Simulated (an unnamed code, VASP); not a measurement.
BPd4: VASP beside the unnamed code

```
B Pd
1.0
     5.03747    0.00000    0.00000
    -2.51874    4.36258    0.00000
     0.00000    0.00000    3.93831
B Pd
1 4
Direct
  0.00000 0.00000 0.00000
  0.00000 0.00000 0.50000
  0.50000 0.00000 0.00000
  0.00000 0.50000 0.00000
  0.50000 0.50000 0.00000
```

Alike in both runs: functional PBE; k mesh 12 × 12 × 10; occupations gaussian, width 0.1 eV; no spin polarisation.

The unnamed code relaxed the structure, and its values are those at the end. VASP's run is a single point on that final structure, the one shown.

|  | VASP | unnamed code |
| --- | --- | --- |
| version | VASP 6.6.1 | unnamed code |
| potentials or method | VASP PAW PBE potentials, release 64 (B, Pd) | scalar-relativistic, plane waves, PAW |
| plane-wave cutoff (eV) | 520 | 420 |
| valence electrons in the cell | 43 | 75 |

VASP gave:

```
gap on the k mesh at the Fermi level (eV) : none
pressure (GPa)                            : -0.1
```

Question: Estimate the unnamed code's values.

Answer: gap on the k mesh at the Fermi level (eV): none; pressure (GPa): 0.0.

A gap of «none» marks a metal or a gap that the smearing closes. VASP's potentials hold 43 valence electrons a cell and the unnamed code's 75, so a difference there can come from the potentials and not from the codes.

Cost of the runs:

|  | VASP | unnamed code |
| --- | --- | --- |
| wall time | not given | 75 s |
| run on | 1 core | 1 thread |
| processor | Intel Xeon Platinum 8375C (Ice Lake) | Arm Neoverse V2 |
| launch command | `mpirun -np 1 vasp_std > vasp.out` | `dft run input.yaml --threads 1 --pin off --max-ram 2560MiB --backend cpu --events-out ev --progress --plain --runs-dir out` |

Each run was timed once on a shared host, so it is rough. The unnamed code's time covers its whole relaxation, of 4 steps. The unnamed code was a development build. These times show the scale of the cost.
